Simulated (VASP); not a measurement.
Pb4Se3S: single point with PBEsol

Crystal: Pb4Se3S.

```xyz
8
Lattice="2.9500 2.9500 0.0000 -2.9500 2.9500 0.0000 0.0000 0.0000 12.3250" Properties=species:S:1:pos:R:3 pbc="T T T"
S     0.0000    2.9500    0.0000
Se    0.0000    2.9500    6.0750
Se    0.0000    0.0000    2.9500
Se    0.0000    0.0000    9.2000
Pb    0.0000    0.0000    0.0000
Pb    0.0000    0.0000    6.0750
Pb    0.0000    2.9500    2.9500
Pb    0.0000    2.9500    9.2000
```

- Program: VASP 6.6.1
- Task: single point
- Functional: PBEsol
- Potentials or basis: VASP PAW PBE potentials, release 64 (S, Se, Pb_d)
- Cutoff: 400 eV
- k mesh: 6 × 6 × 2
- Occupations: fermi-dirac, width 0.05 eV
- Spin: no spin polarisation

```json
{"Pressure": "2.3 GPa", "Largest force": "0.254 eV/Å", "Band gap on the k mesh": "0.12 eV"}
```

Forces on the atoms (eV/Å):
```
S    0.000  0.000 -0.077
Se   0.000  0.000  0.102
Se   0.000  0.000  0.217
Se   0.000  0.000 -0.117
Pb   0.000  0.000 -0.254
Pb   0.000  0.000  0.089
Pb   0.000  0.000 -0.058
Pb   0.000  0.000  0.099
```

Stress tensor (GPa, compression positive):
```
 4.12  0.00  0.00
 0.00  4.12  0.00
 0.00  0.00 -1.35
```

Levels at points of the mesh, in eV from the valence-band top:
```tsv
k point	band 37	band 38	band 39	band 40	band 41	band 42	band 43	band 44
(0.00, 0.00, 0.00)	-2.32	-2.28	-2.09	-1.95	2.15	2.47	3.50	4.22
(0.50, 0.00, 0.00)	-0.70	-0.58	-0.01	0.00	0.12	0.14	1.22	1.30
(0.50, 0.50, 0.00)	-3.46	-3.38	-1.24	-1.12	1.69	1.69	3.34	3.34
(0.00, 0.00, 0.50)	-2.51	-2.51	-1.43	-1.23	2.22	2.36	3.65	3.78
(0.50, 0.00, 0.50)	-0.64	-0.42	-0.33	-0.30	0.75	0.76	0.83	0.83
(0.50, 0.50, 0.50)	-2.61	-2.60	-2.38	-2.37	3.25	3.36	3.54	3.71
```

Wall time 2.7 min on 1 thread of Intel Xeon 8481C (shared host), peak memory 0.31 GiB.

Caveat: the stress differs along the axes, from -1 to 4 GPa; the PAW data sets were made with another functional, which shifts forces and pressure a little; spin-orbit coupling is left out, which moves the levels of the heavy elements. A k mesh can miss the band edges.
